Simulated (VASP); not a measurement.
# Tl in VASP: single point with PBE

Aim: the single point of Tl with PBE.

Program: VASP 6.6.1. These are calculated values, not measurements. Logs are shortened: lines on timing, memory, paths and dates and some standing lists are left out, and cuts for length are marked.

**1. The cell of the first run**

The cell holds a slab with vacuum, 8 atoms: a = 3.612 Å, b = 5.565 Å, c = 26.471 Å, α = 90.00°, β = 90.00°, γ = 90.00°.

**2. Single point, PBE**

The input, INCAR:

```
ALGO = Normal
DIPOL = 0.5 0.5 0.500
EDIFF = 1E-6
ENCUT = 520
GGA = PE
IDIPOL = 3
ISIF = 2
ISMEAR = 0
LASPH = True
LCHARG = True
LDIPOL = True
LELF = True
LREAL = False
LVACPOTAV = True
LVHAR = True
LWAVE = False
NBANDS = 62
NELM = 80
PREC = Accurate
SIGMA = 0.1
```

The input, KPOINTS:

```
k-points
0
Gamma
  10 6 1
```

The input, POSCAR:

```
Tl
1.0
    3.6124296579      0.0000000000      0.0000000000
    0.0000000000      5.5652678490      0.0000000000
    0.0000000000      0.0000000000     26.4710047949
Tl
8
Direct
    0.0000000000      0.7500000000      0.2919377870
    0.0000000000      0.2500000000      0.3587546725
    0.5000000000      0.7500000000      0.4054192043
    0.5000000000      0.2500000000      0.4798604007
    0.0000000000      0.7500000000      0.5201395533
    0.0000000000      0.2500000000      0.5945808495
    0.5000000000      0.7500000000      0.6412453681
    0.5000000000      0.2500000000      0.7080621646
```

Potentials or basis: VASP PAW PBE potentials, release 64 (Tl_d).

Started as:

```
$ cat potpaw_PBE.64/Tl_d/POTCAR > POTCAR
$ mpirun -np 1 vasp_std > vasp.out
```

OUTCAR:

```text
EDIFF = 1E-6
   ENCUT = 520
   GGA = PE
   ISIF = 2
   ISMEAR = 0
   LASPH = True
   LREAL = False
   NELM = 80
   PREC = Accurate

 ion  position               nearest neighbor table
   1  0.000  0.750  0.292-   2 3.30   2 3.30   3 3.51   3 3.51
   2  0.000  0.250  0.359-   1 3.30   1 3.30   3 3.54   3 3.54   3 3.54   3 3.54   4 3.68   4 3.68

   3  0.500  0.750  0.405-   4 3.41   4 3.41   1 3.51   1 3.51   5 3.53   5 3.53   2 3.54   2 3.54
                             2 3.54   2 3.54
   4  0.500  0.250  0.480-   3 3.41   3 3.41   5 3.48   5 3.48   5 3.48   5 3.48   6 3.53   6 3.53
                             2 3.68   2 3.68
   5  0.000  0.750  0.520-   6 3.41   6 3.41   4 3.48   4 3.48   4 3.48   4 3.48   3 3.53   3 3.53
                             7 3.68   7 3.68
   6  0.000  0.250  0.595-   5 3.41   5 3.41   8 3.51   8 3.51   4 3.53   4 3.53   7 3.54   7 3.54
                             7 3.54   7 3.54
   7  0.500  0.750  0.641-   8 3.30   8 3.30   6 3.54   6 3.54   6 3.54   6 3.54   5 3.68   5 3.68

   8  0.500  0.250  0.708-   7 3.30   7 3.30   6 3.51   6 3.51

  LATTYP: Found a simple orthorhombic cell.
 ALAT       =     3.6124296579
 B/A-ratio  =     1.5405885722
 C/A-ratio  =     7.3277564691

  Lattice vectors:

 A1 = (   3.6124296579,   0.0000000000,   0.0000000000)
 A2 = (   0.0000000000,   5.5652678490,   0.0000000000)
 A3 = (   0.0000000000,   0.0000000000,  26.4710047949)

Analysis of symmetry for initial positions (statically):
=====================================================================
 Subroutine PRICEL returns:
 Original cell was already a primitive cell.

 Routine SETGRP: Setting up the symmetry group for a
 simple orthorhombic supercell.

 Subroutine GETGRP returns: Found  8 space group operations
 (whereof  2 operations were pure point group operations)
 out of a pool of  8 trial point group operations.

The static configuration has the point symmetry C_1h.
 The point group associated with its full space group is D_2h.

Analysis of symmetry for dynamics (positions and initial velocities):
=====================================================================
 Subroutine PRICEL returns:
 Original cell was already a primitive cell.

 Routine SETGRP: Setting up the symmetry group for a
 simple orthorhombic supercell.

 Subroutine GETGRP returns: Found  8 space group operations
 (whereof  2 operations were pure point group operations)
 out of a pool of  8 trial point group operations.

The dynamic configuration has the point symmetry C_1h.
 The point group associated with its full space group is D_2h.

 Subroutine INISYM returns: Found  8 space group operations
 (whereof  2 operations are pure point group operations),
 and found     1 'primitive' translations

----------------------------------------------------------------------------------------

                                     Primitive cell

  volume of cell :     532.1768

  direct lattice vectors                    reciprocal lattice vectors
     3.612429658  0.000000000  0.000000000     0.276821999  0.000000000  0.000000000
     0.000000000  5.565267849  0.000000000     0.000000000  0.179685871  0.000000000
     0.000000000  0.000000000 26.471004795     0.000000000  0.000000000  0.037777183

  length of vectors
     3.612429658  5.565267849 26.471004795     0.276821999  0.179685871  0.037777183

  position of ions in fractional coordinates (direct lattice)
     0.000000000  0.750000000  0.291937787
     0.000000000  0.250000000  0.358754672
     0.500000000  0.750000000  0.405419204
     0.500000000  0.250000000  0.479860401
     0.000000000  0.750000000  0.520139553
     0.000000000  0.250000000  0.594580849
     0.500000000  0.750000000  0.641245368
     0.500000000  0.250000000  0.708062165

  ion indices of the primitive-cell ions
   primitive index   ion index
                 1           1
                 2           2
                 3           3
                 4           4
                 5           5
                 6           6
                 7           7
                 8           8

----------------------------------------------------------------------------------------

 KPOINTS: k-points

Automatic generation of k-mesh.
 Grid dimensions read from file:
 generate k-points for:   10    6    1

 Generating k-lattice:

  Cartesian coordinates                     Fractional coordinates (reciprocal lattice)
     0.027682200  0.000000000  0.000000000     0.100000000  0.000000000  0.000000000
     0.000000000  0.029947645  0.000000000     0.000000000  0.166666667  0.000000000
     0.000000000  0.000000000  0.037777183     0.000000000  0.000000000  1.000000000

  Length of vectors
     0.027682200  0.029947645  0.037777183

  Shift w.r.t. Gamma in fractional coordinates (k-lattice)
     0.000000000  0.000000000  0.000000000

 Subroutine IBZKPT returns following result:
 ===========================================

 Found     24 irreducible k-points:

 Following reciprocal coordinates:
            Coordinates               Weight
  0.000000  0.000000  0.000000      1.000000
  0.100000  0.000000  0.000000      2.000000
  0.200000  0.000000  0.000000      2.000000
  0.300000  0.000000  0.000000      2.000000
  0.400000  0.000000  0.000000      2.000000
  0.500000  0.000000  0.000000      1.000000
[... 16 lines left out ...]
  0.400000  0.500000  0.000000      2.000000
  0.500000  0.500000  0.000000      1.000000
   k-points           NKPTS =     24   k-points in BZ     NKDIM =     24   number of bands    NBANDS=     62
   number of dos      NEDOS =    301   number of ions     NIONS =      8
   total plane-waves  NPLWV = 235200
   dimension x,y,z NGX =    28 NGY =   42 NGZ =  200
   dimension x,y,z NGXF=    56 NGYF=   84 NGZF=  400
   ions per type =               8
   NGX,Y,Z   is equivalent  to a cutoff of  12.89, 12.55, 12.56 a.u.
   NGXF,Y,Z  is equivalent  to a cutoff of  25.77, 25.09, 25.12 a.u.
 SYSTEM =  unknown system
   PREC   = accura    normal or accurate (medium, high low for compatibility)
   ISTART =      0    job   : 0-new  1-cont  2-samecut
   ICHARG =      2    charge: 1-file 2-atom 10-const
   ISPIN  =      1    spin polarized calculation?
   LNONCOLLINEAR =      F non collinear calculations
   LSORBIT =      F    spin-orbit coupling
   LASPH  =      T    aspherical Exc in radial PAW
   ENCUT  =  520.0 eV  38.22 Ry    6.18 a.u.   6.72 10.35 49.22*2*pi/ulx,y,z
   NELM   =     80;   NELMIN=  2; NELMDL= -5     # of ELM steps
   EDIFF  = 0.1E-05   stopping-criterion for ELM
   LREAL  =      F    real-space projection
   EDIFFG = 0.1E-04   stopping-criterion for IOM
   NSW    =      0    number of steps for IOM
   IBRION =     -1    ionic relax: 0-MD 1-quasi-New 2-CG
   NFREE  =      0    steps in history (QN), initial steepest desc. (CG)
   ISIF   =      2    stress and relaxation
   ISYM   =      2    0-nonsym 1-usesym 2-fastsym
   POTIM  = 0.5000    time-step for ionic-motion
   TEBEG  =    0.0;   TEEND  =   0.0 temperature during run
   PSTRESS=    0.0 pullay stress
   NELECT =     104.0000    total number of electrons
   NUPDOWN=      -1.0000    fix difference up-down
   EMIN   =  10.00;   EMAX   =-10.00  energy-range for DOS
   EFERMI =   0.00;   METHOD = LEGACY
   ISMEAR =     0;   SIGMA  =   0.10  broadening in eV -4-tet -1-fermi 0-gaus
   EFERMI_NEDOS =   21; number of points for ismear=-14 and -15
   IALGO  =     38    algorithm
   IMIX   =      4    mixing-type and parameters
     AMIX     =   0.40;   BMIX     =  1.00
     AMIX_MAG =   1.60;   BMIX_MAG =  1.00
  volume/ion in A,a.u.               =      66.52       448.91
  Fermi-wavevector in a.u.,A,eV,Ry     =   0.950023  1.795283 12.279845  0.902543
  Thomas-Fermi vector in A             =   2.078361
   LORBIT       =      0    0 simple, 1 ext, 2 COOP (PROOUT), +10 PAW based schemes
   GGA     = PE    functional components
   LHFCALC =     F    Hartree Fock is set to
   AEXX    =    0.0000 exact exchange contribution
   IVDW    =     0    specifies the selected vdW correction
   LEPSILON=     F    determine dielectric tensor
   LRPA    =     F    only Hartree local field effects (RPA)
 non-spin polarized calculation
 Gauss-broadening in eV      SIGMA  =   0.10
  energy-cutoff  :      520.00
  volume of cell :      532.18
 maximum number of plane-waves:     14376
 NGX is ok and might be reduce to    28

 dipolmoment           0.000000      0.000000     -0.000000 electrons x Angstroem

 number of electron     103.9999998 magnetization

 dipolmoment           0.000000      0.000000      0.000000 electrons x Angstroem

 Free energy of the ion-electron system (eV)
  ---------------------------------------------------
  ext. energy  EPLUGINS =         0.00000000
  ---------------------------------------------------
  free energy    TOTEN  =       -16.90809462 eV

  energy without entropy =      -16.88682775  energy(sigma->0) =      -16.89746119

 E-fermi :   0.8561     XC(G=0):  -5.2078

 val. band max:        0.8443430970   @ k =   0.1000   0.5000   0.0000
 cond. band min:       0.9021391283   @ k =   0.4000   0.0000   0.0000
 fundamental gap:      0.0577960314
 Fermi energy:         0.8560566026

 k-point     1 :       0.0000    0.0000    0.0000
  band No.  band energies     occupation
      1     -10.9984      2.00000
      2     -10.9955      2.00000
      3     -10.9198      2.00000
      4     -10.9154      2.00000
      5     -10.8675      2.00000
      6     -10.8532      2.00000
[... 54 lines left out ...]
     61       4.7602      0.00000
     62       4.7680      0.00000

 k-point     2 :       0.1000    0.0000    0.0000
  band No.  band energies     occupation
      1     -10.9702      2.00000
      2     -10.9679      2.00000
      3     -10.9187      2.00000
      4     -10.9140      2.00000
      5     -10.8622      2.00000
      6     -10.8544      2.00000
[... 1419 lines left out ...]
     61       4.5215      0.00000
     62       4.5215      0.00000

 k-point    24 :       0.5000    0.5000    0.0000
  band No.  band energies     occupation
      1     -10.9369      2.00000
      2     -10.9369      2.00000
      3     -10.9108      2.00000
      4     -10.9107      2.00000
      5     -10.8924      2.00000
      6     -10.8924      2.00000
[... 54 lines left out ...]
     61       4.3663      0.00000
     62       4.3663      0.00000

------------------------ aborting loop because EDIFF is reached ----------------------------------------

  FORCE on cell =-STRESS in cart. coord.  units (eV):
  Direction    XX          YY          ZZ          XY          YZ          ZX
  --------------------------------------------------------------------------------------
  -------------------------------------------------------------------------------------
  Total       -2.5416734     -0.1388261     -0.0759037      0.0000000      0.0000000      0.0000000
  in kB       -7.6519907     -0.4179515     -0.2285167      0.0000000      0.0000000      0.0000000
  external PRESSURE =      -2.7661530 kB  Pullay stress =       0.0000000 kB

 VOLUME and BASIS-vectors are now :
 -----------------------------------------------------------------------------
  energy-cutoff  :      520.00
  volume of cell :      532.18
      direct lattice vectors                 reciprocal lattice vectors
     3.612429658  0.000000000  0.000000000     0.276821999  0.000000000  0.000000000
     0.000000000  5.565267849  0.000000000     0.000000000  0.179685871  0.000000000
     0.000000000  0.000000000 26.471004795     0.000000000  0.000000000  0.037777183

 POSITION                                       TOTAL-FORCE (eV/Angst)
 -----------------------------------------------------------------------------------
      0.00000      4.17395      7.72789        -0.000000      0.000000     -0.002537
      0.00000      1.39132      9.49660        -0.000000     -0.000000     -0.000579
      1.80621      4.17395     10.73185        -0.000000      0.000000     -0.000777
      1.80621      1.39132     12.70239         0.000000     -0.000000      0.001139
      0.00000      4.17395     13.76862        -0.000000      0.000000     -0.001139
      0.00000      1.39132     15.73915        -0.000000      0.000000      0.000777
      1.80621      4.17395     16.97441        -0.000000      0.000000      0.000579
      1.80621      1.39132     18.74312        -0.000000      0.000000      0.002537
 -----------------------------------------------------------------------------------
    total drift:                                0.000000      0.000000     -0.000170

  FREE ENERGIE OF THE ION-ELECTRON SYSTEM (eV)
  ---------------------------------------------------
  free  energy   TOTEN  =       -16.9080946220 eV

  energy  without entropy=      -16.8868277539  energy(sigma->0) =      -16.89746119

 vacuum level on the upper side and lower side of the slab         4.352         4.352
```

Run time: 33 min. Hardware: 1 thread of Intel Xeon 8481C, shared host; peak memory 0.84 GiB.

Results:

```yaml
Free_energy: -16.9081 eV
Band_gap_on_the_k_mesh: zero (bands 52 and 53 overlap by 1.07 eV)
```

Forces on the atoms (eV/Å):
```
Tl   0.000  0.000 -0.003
Tl   0.000  0.000 -0.001
Tl   0.000  0.000 -0.001
Tl   0.000  0.000  0.001
Tl   0.000  0.000 -0.001
Tl   0.000  0.000  0.001
Tl   0.000  0.000  0.001
Tl   0.000  0.000  0.003
```

Levels at points of the mesh, in eV from the Fermi level:
```
           k point  band 48  band 49  band 50  band 51  band 52  band 53  band 54  band 55  band 56  band 57
(0.00, 0.00, 0.00)    -4.17    -2.15    -1.42    -0.66    -0.32     0.46     0.70     1.61     1.96     2.20
(0.50, 0.00, 0.00)    -3.74    -1.06    -1.06    -0.55    -0.55     0.60     0.60     1.00     1.00     1.08
(0.00, 0.50, 0.00)    -5.20    -1.59    -1.59    -0.09    -0.09     1.74     1.74     3.18     3.18     3.86
(0.50, 0.50, 0.00)    -4.97    -1.58    -1.58    -1.55    -1.55    -0.74    -0.74    -0.26    -0.26     1.32
```

Caveat: spin-orbit coupling is left out, which moves the levels of the heavy elements.

The gap in the log of VASP goes by the Fermi energy; the results here count the filled bands.